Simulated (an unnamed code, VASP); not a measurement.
# One calculation of Zr3TiC4, two programs

File INCAR:

```
PREC = Accurate
ENCUT = 520
EDIFF = 1E-7
ISMEAR = 0
SIGMA = 0.1
LREAL = False
LASPH = True
NELM = 100
ALGO = Normal
ISIF = 2
LWAVE = False
LCHARG = False
GGA = PE
NBANDS = 42
```

Contents of KPOINTS:

```
regular mesh
0
Gamma
  4 4 6
```

POSCAR

```
Zr3TiC4
1.0
    3.4511668400     -4.8806869600      0.0000000000
    3.4511668400      4.8806869600      0.0000000000
    0.0000000000      0.0000000000      3.4511668400
Zr Ti C
3 1 4
Direct
    0.5000000000      0.5000000000      0.0000000000
    0.5000000000      0.0000000000      0.5000000000
    0.0000000000      0.5000000000      0.5000000000
    0.0000000000      0.0000000000      0.0000000000
    0.7500000000      0.2500000000      0.0000000000
    0.7500000000      0.7500000000      0.5000000000
    0.2500000000      0.2500000000      0.5000000000
    0.2500000000      0.7500000000      0.0000000000
```

Input for the unnamed code:

```yaml
crystal:
  lattice:
    - [3.45116684, -4.88068696, 0.0]
    - [3.45116684, 4.88068696, 0.0]
    - [0.0, 0.0, 3.45116684]
  atoms:
    - { symbol: Zr, position: [0.5, 0.5, 0.0] }
    - { symbol: Zr, position: [0.5, 0.0, 0.5] }
    - { symbol: Zr, position: [0.0, 0.5, 0.5] }
    - { symbol: Ti, position: [0.0, 0.0, 0.0] }
    - { symbol: C, position: [0.75, 0.25, 0.0] }
    - { symbol: C, position: [0.75, 0.75, 0.5] }
    - { symbol: C, position: [0.25, 0.25, 0.5] }
    - { symbol: C, position: [0.25, 0.75, 0.0] }
basis:
  ecutwfc: 420
kpoints:
  mp_grid: { grid: [4, 4, 6] }
hamiltonian:
  xc: pbe
scf:
  occupations: { method: gaussian, width: 0.1 }
  lower_state_search: "off"
output:
  forces: true
  stress: true
  eigenvalues: true
```

Alike in both runs: task single point; functional PBE; k mesh 4 × 4 × 6; occupations gaussian, width 0.1 eV; no spin polarisation.

|  | VASP | unnamed code |
| --- | --- | --- |
| version | VASP 6.6.1 | unnamed code |
| potentials or method | VASP PAW PBE potentials, release 64 (Zr_sv, Ti_sv, C) | scalar-relativistic, plane waves, PAW |
| plane-wave cutoff (eV) | 520 | 420 |
| valence electrons in the cell | 64 | 64 |

```tsv
	VASP	unnamed code	unnamed code less VASP
gap on the k mesh at the Fermi level (eV)	none	none	-
pressure (GPa)	-25.5	-25.6	-0.17
traceless stress, the component that is largest in VASP (GPa)	0.57	0.57	-0.002
rms of the force components (eV/Å)	0.191	0.191	+0.0001
```

Atom by atom the forces differ by 0.000 eV/Å (rms over components). A gap of «none» marks a metal or a gap that the smearing closes.

Time and hardware:

|  | unnamed code | VASP |
| --- | --- | --- |
| wall time | 12 s | not given |
| run on | 1 thread | 1 core |
| processor | Intel Xeon at 2.5 GHz (Skylake/Cascade Lake) | Intel Xeon 6975P-C (Granite Rapids) |
| launch command | `dft run input.yaml --threads 1 --pin off --max-ram 2560MiB --backend cpu --events-out ev --progress --plain --runs-dir out` | `mpirun -np 1 vasp_std > vasp.out` |

Each run was timed once on a shared host, so it is rough. A time includes anything else that the run computed. The unnamed code was a development build.
